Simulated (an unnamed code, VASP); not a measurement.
## One calculation of Pt, two programs

```xyz
4
Lattice="4.3007 0.0000 0.0000 -2.1503 3.7245 0.0000 0.0000 0.0000 4.9249" Properties=species:S:1:pos:R:3 pbc="T T T"
Pt    0.0000    0.0000    1.2312
Pt    0.0000    0.0000    3.6937
Pt    0.0000    2.4830    3.6937
Pt    2.1503    1.2415    1.2312
```

Alike in both runs: task relaxation of cell and atoms; functional PBEsol; k mesh 6 × 6 × 4; occupations gaussian, width 0.1 eV; no spin polarisation.

```csv
,VASP,unnamed code
version,VASP 6.6.1,unnamed code
potentials or method,"VASP PAW PBE potentials, release 64 (Pt)","scalar-relativistic, plane waves, PAW"
plane-wave cutoff (eV),600,420
valence electrons in the cell,40,72
```

```csv
,VASP,unnamed code,unnamed code less VASP
"gap on the k mesh at the Fermi level, each at its own relaxed structure (eV)",none,none,-
relaxed volume (Å³/atom),19.82,19.85,+0.028
relaxed length of the cell vector where the two differ most in proportion (Å),4.955,4.959,+0.0037
```

VASP's potentials were made for PBE, not for PBEsol. A gap of «none» marks a metal or a gap that the smearing closes. VASP's potentials hold 40 valence electrons a cell and the unnamed code's 72, so a difference there can come from the potentials and not from the codes.

Neither program's run includes spin-orbit coupling.
